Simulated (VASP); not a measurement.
Write the native input for VASP 6.6.1 that does the following.

- Task: relaxation of cell and atoms
- Functional: PBEsol
- Potentials or basis: VASP PAW PBE potentials, release 64 (In_d, P)
- Cutoff: 500 eV
- k mesh: 8 × 8 × 8
- Occupations: gaussian, width 0.01 eV
- Spin: no spin polarisation
- Dipole correction: no
- Further INCAR settings: ALGO = Normal; EDIFF = 1e-07; IBRION = 2; EDIFFG = -0.002; NSW = 80; ISIF = 3

The structure of InP lies in POSCAR:

```
InP
1.0
    0.0000000000      2.9350000000      2.9350000000
    2.9350000000      0.0000000000      2.9350000000
    2.9350000000      2.9350000000      0.0000000000
In P
1 1
Direct
    0.0000000000      0.0000000000      0.0000000000
    0.2500000000      0.2500000000      0.2500000000
```

The input as run:

INCAR

```
SYSTEM = InP
  PREC = Accurate
  ENCUT = 500
  EDIFF = 1E-7
  ISMEAR = 0
  SIGMA = 0.01
  LREAL = .FALSE.
  LASPH = .TRUE.
  NELM = 120
  ALGO = Normal
  ISIF = 3
  LWAVE = .FALSE.
  LCHARG = .FALSE.
  GGA = PS
  IBRION = 2
  NSW = 80
  EDIFFG = -0.002
  GGA_COMPAT = .FALSE.
  NELMIN = 4
```

KPOINTS

```
regular mesh
0
G
  8 8 8
  0 0 0
```

Potentials or basis: VASP PAW PBE potentials, release 64 (In_d, P).

Launch:

```console
$ cat potpaw_PBE.64/In_d/POTCAR potpaw_PBE.64/P/POTCAR > POTCAR
$ mpirun -np 1 vasp_std > vasp.out
```

Results of the run:

```yaml
Relaxed_volume: 25.38 Å³/atom
Relaxed_cell: a = 4.156 Å, b = 4.156 Å, c = 4.156 Å, α = 60.00°, β = 60.00°, γ = 60.00°
Space_group_after_relaxing_to_0.1_Å: F-43m (No. 216)
Energy_gained_by_relaxing: 0.1 meV/atom
Ionic_steps: 3
Pressure_after_relaxing: 0.0 GPa
Band_gap_on_the_k_mesh: 0.57 eV
```

Caveat: the PAW data sets were made with another functional, which shifts forces and pressure a little; spin-orbit coupling is left out, which moves the levels of the heavy elements.

Wall time 37 s on 1 thread of Intel(R) Xeon(R) Platinum 8259CL CPU @ 2.50GHz (Skylake/Cascade Lake) (shared host), peak memory 0.17 GiB.
